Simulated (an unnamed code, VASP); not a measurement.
## Cd3SiTe: VASP beside the unnamed code

```xyz
5
Lattice="6.2464 0.0000 0.0000 0.0000 6.2464 0.0000 0.0000 0.0000 6.2464" Properties=species:S:1:pos:R:3 pbc="T T T"
Si    0.0000    0.0000    0.0000
Te    3.1232    3.1232    3.1232
Cd    3.1232    3.1232    0.0000
Cd    3.1232    0.0000    3.1232
Cd    0.0000    3.1232    3.1232
```

Alike in both runs: task single point; functional LDA; k mesh 4 × 4 × 4; occupations gaussian, width 0.05 eV; no spin polarisation.

|  | VASP | unnamed code |
| --- | --- | --- |
| version | VASP 6.6.1 | unnamed code |
| potentials or method | VASP PAW LDA potentials, release 64 (Si, Te, Cd) | scalar-relativistic, plane waves, PAW |
| plane-wave cutoff (eV) | 500 | 420 |
| valence electrons in the cell | 46 | 80 |

```csv
,VASP,unnamed code,unnamed code less VASP
gap on the k mesh at the Fermi level (eV),none,none,-
pressure (GPa),-4.2,-4.2,+0.01
```

LDA's correlation is that of Perdew and Zunger in VASP and of Perdew and Wang (1992) in the unnamed code. A gap of «none» marks a metal or a gap that the smearing closes. VASP's potentials hold 46 valence electrons a cell and the unnamed code's 80, so a difference there can come from the potentials and not from the codes.

Neither program's run includes spin-orbit coupling.

Time and hardware:

- unnamed code: 7.1 s of wall time on 1 thread of an Arm Neoverse V2, started by `dft run input.yaml --threads 1 --pin off --max-ram 1228MiB --backend cpu --events-out ev --progress --plain --runs-dir out`.

Each time is that of a single run on a shared host, so it is rough. A time includes anything else that the run computed. The unnamed code was a development build. These times show the scale of the cost.
